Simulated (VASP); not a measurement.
The system is Mo2C.

```xyz
3
Lattice="3.0560 0.0000 0.0000 -1.5280 2.6466 0.0000 0.0000 0.0000 4.6390" Properties=species:S:1:pos:R:3 pbc="T T T"
Mo    0.0000    1.7644    1.1587
Mo    1.5280    0.8822    3.4803
C     0.0000    0.0000    2.3195
```

```yaml
Program: VASP 6.6.1
Task: relaxation of cell and atoms
Functional: LDA
Potentials_or_basis: VASP PAW LDA potentials, release 64 (Mo_sv, C)
Cutoff: 600 eV
k_mesh: 9 × 9 × 4
Occupations: gaussian, width 0.1 eV
Spin: no spin polarisation
```

At the start: pressure -9.6 GPa; volume 12.51 Å³/atom.

**Question.** Where does the relaxation end?

**Answer.** Over 6 steps the energy falls by 11.6 meV/atom and the volume is 12.12 Å³/atom (-3.1 %); space group P-3m1 (No. 164, to 0.1 Å) before and after.

The path:
```
step  energy change (eV)  largest force (eV/Å)  pressure (GPa)  volume (Å³)
   1              0.0000                0.3307           -9.55        37.52
   2              0.2580                1.7196           33.28        33.62
   3             -0.0343                0.0966           -0.48        36.48
   4             -0.0344                0.1113           -0.18        36.45
   5             -0.0343                0.1209            0.02        36.43
   6             -0.0349                0.0181            0.19        36.36
```

Final structure:
```xyz
3
Lattice="3.0218 0.0000 0.0000 -1.5109 2.6170 0.0000 0.0000 0.0000 4.5975" Properties=species:S:1:pos:R:3 pbc="T T T"
Mo    0.0000    1.7446    1.1475
Mo    1.5109    0.8723    3.4499
C     0.0000    0.0000    2.2987
```

Time and hardware: the LDA cell relaxation behind this (3 atoms in its input) took 1.7 min of wall time on one MPI rank of Intel Xeon (Emerald Rapids). The command was `mpirun -np 1 vasp_std > vasp.out`. The host was shared, so the time is rough.
